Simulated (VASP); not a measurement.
# Re (Fd-3m) in VASP: single point with PBEsol

Aim: the single point of Re with PBEsol.

Program: VASP 6.6.1. These are calculated values, not measurements. Logs are shortened: lines on timing, memory, paths and dates and some standing lists are left out, and cuts for length are marked.

**1. The cell of the first run**

Symmetry: Fd-3m, No. 227, cubic system. The conventional cell has a = 4.715 Å, b = 4.715 Å, c = 4.715 Å, α = 90.00°, β = 90.00°, γ = 90.00°. Within 2.7 Å of Re (site symmetry -43m) lie 4 Re at 2.04 Å.

This isn't the form of Re at room conditions, which is hcp.

**2. Single point, PBEsol**

The input, INCAR:

```
  PREC = Accurate
  ENCUT = 600
  EDIFF = 1E-6
  ISMEAR = -1
  SIGMA = 0.1
  LREAL = False
  LASPH = True
  NELM = 120
  ALGO = Normal
  ISIF = 2
  LWAVE = False
  LCHARG = False
  GGA = PS
  NBANDS = 14
  GGA_COMPAT = False
```

The input, KPOINTS:

```
Automatic mesh
0
Gamma
  14 14 14
```

The input, POSCAR:

```
Re
1.0
    0.0000000000      2.3575014019      2.3575014019
    2.3575014019      0.0000000000      2.3575014019
    2.3575014019      2.3575014019      0.0000000000
Re
2
Direct
   -0.1250000000     -0.1250000000     -0.1250000000
    0.1250000000      0.1250000000      0.1250000000
```

Potentials or basis: VASP PAW PBE potentials, release 64 (Re).

Started as:

```bash
> cat potpaw_PBE.64/Re/POTCAR > POTCAR
> mpirun -np 1 vasp_std > vasp.out
```

OUTCAR:

```text
PREC = Accurate
   ENCUT = 600
   EDIFF = 1E-6
   ISMEAR = -1
   LREAL = False
   LASPH = True
   NELM = 120
   ISIF = 2
   GGA = PS

 ion  position               nearest neighbor table
   1  0.875  0.875  0.875-   2 2.04   2 2.04   2 2.04   2 2.04
   2  0.125  0.125  0.125-   1 2.04   1 2.04   1 2.04   1 2.04

  LATTYP: Found a face centered cubic cell.
 ALAT       =     4.7150028038

  Lattice vectors:

 A1 = (   0.0000000000,   2.3575014019,   2.3575014019)
 A2 = (   2.3575014019,   0.0000000000,   2.3575014019)
 A3 = (   2.3575014019,   2.3575014019,   0.0000000000)

Analysis of symmetry for initial positions (statically):
=====================================================================
 Subroutine PRICEL returns:
 Original cell was already a primitive cell.

 Routine SETGRP: Setting up the symmetry group for a
 face centered cubic supercell.

 Subroutine GETGRP returns: Found 48 space group operations
 (whereof 12 operations were pure point group operations)
 out of a pool of 48 trial point group operations.

The static configuration has the point symmetry D_3d.
 The point group associated with its full space group is O_h .

Analysis of symmetry for dynamics (positions and initial velocities):
=====================================================================
 Subroutine PRICEL returns:
 Original cell was already a primitive cell.

 Routine SETGRP: Setting up the symmetry group for a
 face centered cubic supercell.

 Subroutine GETGRP returns: Found 48 space group operations
 (whereof 12 operations were pure point group operations)
 out of a pool of 48 trial point group operations.

The dynamic configuration has the point symmetry D_3d.
 The point group associated with its full space group is O_h .

 Subroutine INISYM returns: Found 48 space group operations
 (whereof 12 operations are pure point group operations),
 and found     1 'primitive' translations

----------------------------------------------------------------------------------------

                                     Primitive cell

  volume of cell :      26.2051

  direct lattice vectors                    reciprocal lattice vectors
     0.000000000  2.357501402  2.357501402    -0.212088951  0.212088951  0.212088951
     2.357501402  0.000000000  2.357501402     0.212088951 -0.212088951  0.212088951
     2.357501402  2.357501402  0.000000000     0.212088951  0.212088951 -0.212088951

  length of vectors
     3.334010456  3.334010456  3.334010456     0.367348839  0.367348839  0.367348839

  position of ions in fractional coordinates (direct lattice)
     0.875000000  0.875000000  0.875000000
     0.125000000  0.125000000  0.125000000

  ion indices of the primitive-cell ions
   primitive index   ion index
                 1           1
                 2           2

----------------------------------------------------------------------------------------

 KPOINTS: Automatic mesh

Automatic generation of k-mesh.
 Grid dimensions read from file:
 generate k-points for:   14   14   14

 Generating k-lattice:

  Cartesian coordinates                     Fractional coordinates (reciprocal lattice)
    -0.015149211  0.015149211  0.015149211     0.071428571  0.000000000  0.000000000
     0.015149211 -0.015149211  0.015149211     0.000000000  0.071428571  0.000000000
     0.015149211  0.015149211 -0.015149211     0.000000000  0.000000000  0.071428571

  Length of vectors
     0.026239203  0.026239203  0.026239203

  Shift w.r.t. Gamma in fractional coordinates (k-lattice)
     0.000000000  0.000000000  0.000000000

 Subroutine IBZKPT returns following result:
 ===========================================

 Found    104 irreducible k-points:

 Following reciprocal coordinates:
            Coordinates               Weight
  0.000000  0.000000  0.000000      1.000000
  0.071429  0.000000  0.000000      8.000000
  0.142857  0.000000  0.000000      8.000000
  0.214286  0.000000  0.000000      8.000000
  0.285714  0.000000  0.000000      8.000000
  0.357143  0.000000  0.000000      8.000000
[... 16 lines left out ...]
  0.214286  0.142857  0.000000     24.000000
  0.285714  0.142857  0.000000     24.000000
 [... further k-points ...]
   k-points           NKPTS =    104   k-points in BZ     NKDIM =    104   number of bands    NBANDS=     14
   number of dos      NEDOS =    301   number of ions     NIONS =      2
   total plane-waves  NPLWV =  21952
   dimension x,y,z NGX =    28 NGY =   28 NGZ =   28
   dimension x,y,z NGXF=    56 NGYF=   56 NGZF=   56
   ions per type =               2
   NGX,Y,Z   is equivalent  to a cutoff of  13.96, 13.96, 13.96 a.u.
   NGXF,Y,Z  is equivalent  to a cutoff of  27.92, 27.92, 27.92 a.u.
 SYSTEM =  unknown system
   PREC   = accura    normal or accurate (medium, high low for compatibility)
   ISTART =      0    job   : 0-new  1-cont  2-samecut
   ICHARG =      2    charge: 1-file 2-atom 10-const
   ISPIN  =      1    spin polarized calculation?
   LNONCOLLINEAR =      F non collinear calculations
   LSORBIT =      F    spin-orbit coupling
   LASPH  =      T    aspherical Exc in radial PAW
   ENCUT  =  600.0 eV  44.10 Ry    6.64 a.u.   6.66  6.66  6.66*2*pi/ulx,y,z
   NELM   =    120;   NELMIN=  2; NELMDL= -5     # of ELM steps
   EDIFF  = 0.1E-05   stopping-criterion for ELM
   LREAL  =      F    real-space projection
   EDIFFG = 0.1E-04   stopping-criterion for IOM
   NSW    =      0    number of steps for IOM
   IBRION =     -1    ionic relax: 0-MD 1-quasi-New 2-CG
   NFREE  =      0    steps in history (QN), initial steepest desc. (CG)
   ISIF   =      2    stress and relaxation
   ISYM   =      2    0-nonsym 1-usesym 2-fastsym
   POTIM  = 0.5000    time-step for ionic-motion
   TEBEG  =    0.0;   TEEND  =   0.0 temperature during run
   PSTRESS=    0.0 pullay stress
   NELECT =      14.0000    total number of electrons
   NUPDOWN=      -1.0000    fix difference up-down
   EMIN   =  10.00;   EMAX   =-10.00  energy-range for DOS
   EFERMI =   0.00;   METHOD = LEGACY
   ISMEAR =    -1;   SIGMA  =   0.10  broadening in eV -4-tet -1-fermi 0-gaus
   EFERMI_NEDOS =   21; number of points for ismear=-14 and -15
   IALGO  =     38    algorithm
   IMIX   =      4    mixing-type and parameters
     AMIX     =   0.40;   BMIX     =  1.00
     AMIX_MAG =   1.60;   BMIX_MAG =  1.00
  volume/ion in A,a.u.               =      13.10        88.42
  Fermi-wavevector in a.u.,A,eV,Ry     =   1.328380  2.510274 24.008739  1.764593
  Thomas-Fermi vector in A             =   2.457622
   LORBIT       =      0    0 simple, 1 ext, 2 COOP (PROOUT), +10 PAW based schemes
   GGA     = PS    functional components
   LHFCALC =     F    Hartree Fock is set to
   AEXX    =    0.0000 exact exchange contribution
   IVDW    =     0    specifies the selected vdW correction
   LEPSILON=     F    determine dielectric tensor
   LRPA    =     F    only Hartree local field effects (RPA)
 non-spin polarized calculation
  energy-cutoff  :      600.00
  volume of cell :       26.21
 maximum number of plane-waves:       897
   NGX = 13   NGY = 13   NGZ = 13

 number of electron      14.0000001 magnetization

 Free energy of the ion-electron system (eV)
  ---------------------------------------------------
  ext. energy  EPLUGINS =         0.00000000
  ---------------------------------------------------
  free energy    TOTEN  =       -14.32110139 eV

  energy without entropy =      -14.28467669  energy(sigma->0) =      -14.30288904

 E-fermi :   9.5782     XC(G=0): -13.9548

 val. band max:        9.5672176014   @ k =  -0.3571   0.3571   0.0714
 cond. band min:       9.5967367785   @ k =  -0.4286   0.2857   0.0000
 fundamental gap:      0.0295191771
 Fermi energy:         9.5781563596

 k-point     1 :       0.0000    0.0000    0.0000
  band No.  band energies     occupation
      1      -0.5472      2.00000
      2       2.6232      2.00000
      3       2.6232      2.00000
      4       5.6700      2.00000
      5       5.6700      2.00000
      6       5.6700      2.00000
      7      10.4921      0.00021
      8      10.4921      0.00021
      9      10.4921      0.00021
     10      17.4753      0.00000
     11      17.4753      0.00000
     12      21.5292      0.00000
     13      24.0593      0.00000
     14      24.0593      0.00000

 k-point     2 :       0.0714    0.0000    0.0000
  band No.  band energies     occupation
      1      -0.3768      2.00000
      2       2.5500      2.00000
      3       2.5500      2.00000
      4       5.6206      2.00000
      5       5.8367      2.00000
      6       5.8367      2.00000
      7      10.1449      0.00689
      8      10.4253      0.00042
      9      10.4253      0.00042
     10      17.4335      0.00000
     11      17.4335      0.00000
     12      21.2831      0.00000
     13      24.1394      0.00000
     14      24.1414      0.00000

 k-point     3 :       0.1429    0.0000    0.0000
  band No.  band energies     occupation
      1       0.1090      2.00000
      2       2.4126      2.00000
      3       2.4126      2.00000
      4       5.5008      2.00000
      5       6.1811      2.00000
      6       6.1811      2.00000
      7       9.2705      1.91183
      8      10.3107      0.00132
      9      10.3107      0.00132
     10      17.3055      0.00000
     11      17.3055      0.00000
     12      21.1060      0.00000
     13      24.3938      0.00000
     14      24.3938      0.00000

 k-point     4 :       0.2143    0.0000    0.0000
  band No.  band energies     occupation
      1       0.8242      2.00000
      2       2.3421      2.00000
      3       2.3421      2.00000
      4       5.3653      2.00000
      5       6.3544      2.00000
      6       6.3544      2.00000
      7       8.2528      2.00000
      8      10.3999      0.00054
      9      10.3999      0.00054
     10      17.0800      0.00000
     11      17.0800      0.00000
     12      21.1962      0.00000
     13      24.8457      0.00000
     14      24.9410      0.00000

 k-point     5 :       0.2857    0.0000    0.0000
  band No.  band energies     occupation
      1       1.6044      2.00000
      2       2.4143      2.00000
      3       2.4143      2.00000
      4       5.1669      2.00000
      5       6.1019      2.00000
      6       6.1019      2.00000
      7       7.5961      2.00000
      8      10.9100      0.00000
      9      10.9100      0.00000
     10      16.7349      0.00000
     11      16.7349      0.00000
[... 276 lines left out ...]
 k-point    22 :       0.1429    0.1429    0.0000
  band No.  band energies     occupation
      1       0.3534      2.00000
      2       1.7127      2.00000
      3       3.1049      2.00000
      4       5.6307      2.00000
      5       5.6307      2.00000
      6       6.8635      2.00000
      7       8.4502      1.99997
      8      10.5778      0.00009
      9      10.5778      0.00009
     10      16.1725      0.00000
     11      17.9655      0.00000
     12      20.7117      0.00000
     13      24.7268      0.00000
     14      24.7268      0.00000

 k-point    23 :       0.2143    0.1429    0.0000
  band No.  band energies     occupation
      1       0.9189      2.00000
      2       1.4548      2.00000
      3       3.2910      2.00000
      4       5.4698      2.00000
      5       5.6219      2.00000
      6       7.3271      2.00000
      7       7.7713      2.00000
      8      10.4830      0.00024
      9      10.7461      0.00002
     10      15.5844      0.00000
     11      17.9746      0.00000
     12      20.7810      0.00000
     13      24.6817      0.00000
     14      24.8836      0.00000

 k-point    24 :       0.2857    0.1429    0.0000
  band No.  band energies     occupation
      1       1.3489      2.00000
      2       1.6220      2.00000
      3       3.4454      2.00000
      4       5.1196      2.00000
      5       5.4908      2.00000
      6       7.1147      2.00000
      7       8.0698      2.00000
      8      10.1627      0.00577
      9      11.1799      0.00000
     10      15.0474      0.00000
     11      17.7769      0.00000
     12      21.2989      0.00000
     13      23.5011      0.00000
     14      24.8387      0.00000

 [... further k-points ...]

------------------------ aborting loop because EDIFF is reached ----------------------------------------

  FORCE on cell =-STRESS in cart. coord.  units (eV):
  Direction    XX          YY          ZZ          XY          YZ          ZX
  --------------------------------------------------------------------------------------
  -------------------------------------------------------------------------------------
  Total       40.3256645     40.3256645     40.3256645     -0.0000000     -0.0000000      0.0000000
  in kB     2465.5069995   2465.5069995   2465.5069995     -0.0000000     -0.0000000      0.0000000
  external PRESSURE =    2465.5069995 kB  Pullay stress =       0.0000000 kB

 VOLUME and BASIS-vectors are now :
 -----------------------------------------------------------------------------
  energy-cutoff  :      600.00
  volume of cell :       26.21
      direct lattice vectors                 reciprocal lattice vectors
     0.000000000  2.357501402  2.357501402    -0.212088951  0.212088951  0.212088951
     2.357501402  0.000000000  2.357501402     0.212088951 -0.212088951  0.212088951
     2.357501402  2.357501402  0.000000000     0.212088951  0.212088951 -0.212088951

 POSITION                                       TOTAL-FORCE (eV/Angst)
 -----------------------------------------------------------------------------------
      4.12563      4.12563      4.12563        -0.000000     -0.000000     -0.000000
      0.58938      0.58938      0.58938         0.000000      0.000000      0.000000
 -----------------------------------------------------------------------------------
    total drift:                                0.000000     -0.000000     -0.000000

  FREE ENERGIE OF THE ION-ELECTRON SYSTEM (eV)
  ---------------------------------------------------
  free  energy   TOTEN  =       -14.3211013867 eV

  energy  without entropy=      -14.2846766939  energy(sigma->0) =      -14.30288904
```

It took 43 s on 1 thread of Intel Xeon 8481C, shared host; peak memory 0.19 GiB.

What came out:

```yaml
Free_energy: -14.3211 eV
Pressure: 246.6 GPa
Band_gap_on_the_k_mesh: zero (bands 7 and 8 overlap by 1.96 eV)
```

Caveat: atoms lie so close that the PAW spheres overlap strongly, which falsifies energies and pressures; the cell stands under pressure; the PAW data sets were made with another functional, which shifts forces and pressure a little; spin-orbit coupling is left out, which moves the levels of the heavy elements.

The gap in the log of VASP goes by the Fermi energy; the results here count the filled bands.